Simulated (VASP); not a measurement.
A run of VASP 6.6.1 is set up as follows.

Contents of INCAR:

```
ALGO = Normal
EDIFF = 1E-6
ENCUT = 500
GGA = PE
GGA_COMPAT = False
ISIF = 2
ISMEAR = 1
LASPH = True
LCHARG = False
LREAL = False
LWAVE = False
NBANDS = 10
NELM = 120
PREC = Accurate
SIGMA = 0.1
```

File KPOINTS:

```
k-points
0
Gamma
  7 7 7
```

The input POSCAR:

```
Na
1.0
   -2.0955491080      2.0955491080      2.0955491080
    2.0955491080     -2.0955491080      2.0955491080
    2.0955491080      2.0955491080     -2.0955491080
Na
1
Direct
    0.0000000000      0.0000000000      0.0000000000
```

Potentials or basis: VASP PAW PBE potentials, release 64 (Na_pv).

The run is started by

```bash
$ cat potpaw_PBE.64/Na_pv/POTCAR > POTCAR
$ mpirun -np 1 vasp_std > vasp.out
```

Q: Estimate the band gap on the k mesh.

A: Zero (an odd number of electrons rules out a gap without spin polarisation).

Q: What does it give for the pressure?

A: 0.0 GPa.

Run time: the PBE single point behind this took 12 s (wall time) on one MPI rank of Intel Xeon 8259CL. The host was shared with other jobs.
